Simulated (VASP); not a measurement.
Input of a VASP 6.6.1 run:

Contents of INCAR:

```
SYSTEM = MoS2
PREC = Accurate
ENCUT = 400
EDIFF = 1E-6
ISMEAR = 0
SIGMA = 0.1
LREAL = .False.
LASPH = .True.
NELM = 120
ALGO = Normal
ISIF = 2
LWAVE = .False.
LCHARG = .True.
LDIPOL = .True.
IDIPOL = 3
DIPOL = 0.5 0.5 0.500
GGA = PE
IVDW = 12
LELF = .True.
LVHAR = .True.
LVACPOTAV = .True.
NBANDS = 20
GGA_COMPAT = .False.
NELMDL = -8
```

File KPOINTS:

```
Automatic mesh
0
Gamma
  15 15 1
  0 0 0
```

File POSCAR:

```
MoS2
1.0
    3.2920000000      0.0000000000      0.0000000000
   -1.6460000000      2.8509556293      0.0000000000
    0.0000000000      0.0000000000     32.0000000000
Mo S
1 2
Direct
    0.0000000000      0.0000000000      0.5000000000
    0.3333333333      0.6666666667      0.5524687500
    0.6666666667      0.3333333333      0.4475312500
```

Potentials or basis: VASP PAW PBE potentials, release 64 (Mo_sv, S).

Run with:

```bash
$ cat potpaw_PBE.64/Mo_sv/POTCAR potpaw_PBE.64/S/POTCAR > POTCAR
$ mpirun -np 1 vasp_std > vasp.out
```

(1) Estimate the dispersion energy per atom.

(2) Predict the work function of the lower face.

Answers

(1) -0.286 eV.

(2) 5.24 eV.

Time and hardware: the PBE+D3(BJ) single point behind this (3 atoms in its input) took 3.2 min (wall time) on one MPI rank of Intel Xeon (Emerald Rapids). The host was shared, so the time is rough.
